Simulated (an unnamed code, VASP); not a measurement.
Al2Cu: VASP beside the unnamed code

INCAR

```
PREC = Accurate ; ENCUT = 520
EDIFF = 1E-6 ; ISMEAR = 0
SIGMA = 0.15 ; LREAL = False
LASPH = True ; NELM = 60
ALGO = Fast ; ISIF = 2
LWAVE = False ; LCHARG = False
NBANDS = 16
```

The input KPOINTS:

```
Automatic mesh
0
Gamma
  10 10 14
```

Contents of POSCAR:

```
Al2Cu
1.0
    4.2309000000      0.0000000000      0.0000000000
    0.0000000000      4.2309000000      0.0000000000
    0.0000000000      0.0000000000      2.5957000000
Al Cu
2 1
Direct
    0.5000000000      0.0000000000      0.5000000000
    0.0000000000      0.5000000000      0.5000000000
    0.0000000000      0.0000000000      0.0000000000
```

Input for the unnamed code:

```yaml
crystal:
  lattice:
    - [4.2309, 0.0, 0.0]
    - [0.0, 4.2309, 0.0]
    - [0.0, 0.0, 2.5957]
  atoms:
    - { symbol: Al, position: [0.5, 0.0, 0.5] }
    - { symbol: Al, position: [0.0, 0.5, 0.5] }
    - { symbol: Cu, position: [0.0, 0.0, 0.0] }
basis:
  ecutwfc: 520.0
kpoints:
  mp_grid: { grid: [10, 10, 14] }
hamiltonian:
  xc: lda
  pseudopotentials: { kind: paw, paw: { folder: soft_1 } }
scf:
  occupations: { method: gaussian, width: 0.15 }
output:
  forces: true
  stress: true
  eigenvalues: true
```

Alike in both runs: task single point; functional LDA; k mesh 10 × 10 × 14; occupations gaussian, width 0.15 eV; no spin polarisation.

```csv
,VASP,unnamed code
version,VASP 6.6.1,unnamed code
potentials or method,"VASP PAW LDA potentials, release 64 (Al, Cu), cutoff 520 eV","scalar-relativistic, plane waves, PAW"
valence electrons in the cell,17,25
```

```tsv
	VASP	unnamed code	unnamed code less VASP
gap on the k mesh at the Fermi level (eV)	none	none	-
pressure (GPa)	1.8	1.4	-0.39
traceless stress, the component that is largest in VASP (GPa)	8.39	8.35	-0.037
```

LDA's correlation is that of Perdew and Zunger in VASP and of Perdew and Wang (1992) in the unnamed code. A gap of «none» marks a metal or a gap that the smearing closes. VASP's potentials hold 17 valence electrons a cell and the unnamed code's 25, so a difference there can come from the potentials and not from the codes.

Cost of the runs:

- unnamed code: 11 s of wall time on 2 threads of an Arm Neoverse N1, started by `dft run input.yaml --threads 2 --pin off --max-ram 4096MiB --backend cpu --events-out ev --progress --plain --runs-dir out`.

Each run was timed once on a shared host, so it is rough. A run may also have computed things that aren't shown. The unnamed code was a development build. These times show the scale of the cost.
